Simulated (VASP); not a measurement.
A run of VASP 6.6.1 is set up as follows.

The input INCAR:

```
SYSTEM = MoSe3
  PREC = Accurate
  ENCUT = 500
  EDIFF = 1E-6
  ISMEAR = 0
  SIGMA = 0.15
  LREAL = .FALSE.
  LASPH = .TRUE.
  NELM = 200
  ALGO = Normal
  ISIF = 2
  LWAVE = .FALSE.
  LCHARG = .TRUE.
  ISPIN = 2
  MAGMOM = 1 0 0 0
  LORBIT = 11
  LMAXMIX = 4
  GGA = PE
  LELF = .TRUE.
  LVHAR = .TRUE.
  NBANDS = 28
  GGA_COMPAT = .FALSE.
```

The input KPOINTS:

```
regular mesh
0
G
  3 3 3
  0 0 0
```

POSCAR

```
MoSe3
1.0
    0.0000000000      3.9244153198      3.9387680254
    2.7572005948      0.0000000000      3.9387680254
    2.7572005948      3.9244153198      0.0000000000
Mo Se
1 3
Direct
    0.5000000000      0.5000000000      0.5000000000
    0.0000000000      0.5000000000      0.5000000000
    0.5000000000      0.0000000000      0.0000000000
    0.0000000000      0.0000000000      0.0000000000
```

Potentials or basis: VASP PAW PBE potentials, release 64 (Mo_sv, Se).

Launch:

```bash
$ cat potpaw_PBE.64/Mo_sv/POTCAR potpaw_PBE.64/Se/POTCAR > POTCAR
$ mpirun -np 1 vasp_std > vasp.out
```

(1) Estimate the site moments.

(2) Estimate the net moment.

(3) Predict the pressure.

## Answers

(1) Mo +2.66; Se -0.28 μB.

(2) 1.89 μB per cell.

(3) 0.0 GPa.

Caveat: the k points lie up to 0.53 Å⁻¹ apart.

Run time: the PBE single point behind this (4 atoms in its input) needed 1.8 min on one MPI rank of Intel Xeon 8481C. The host was shared with other jobs, which can slow a run.
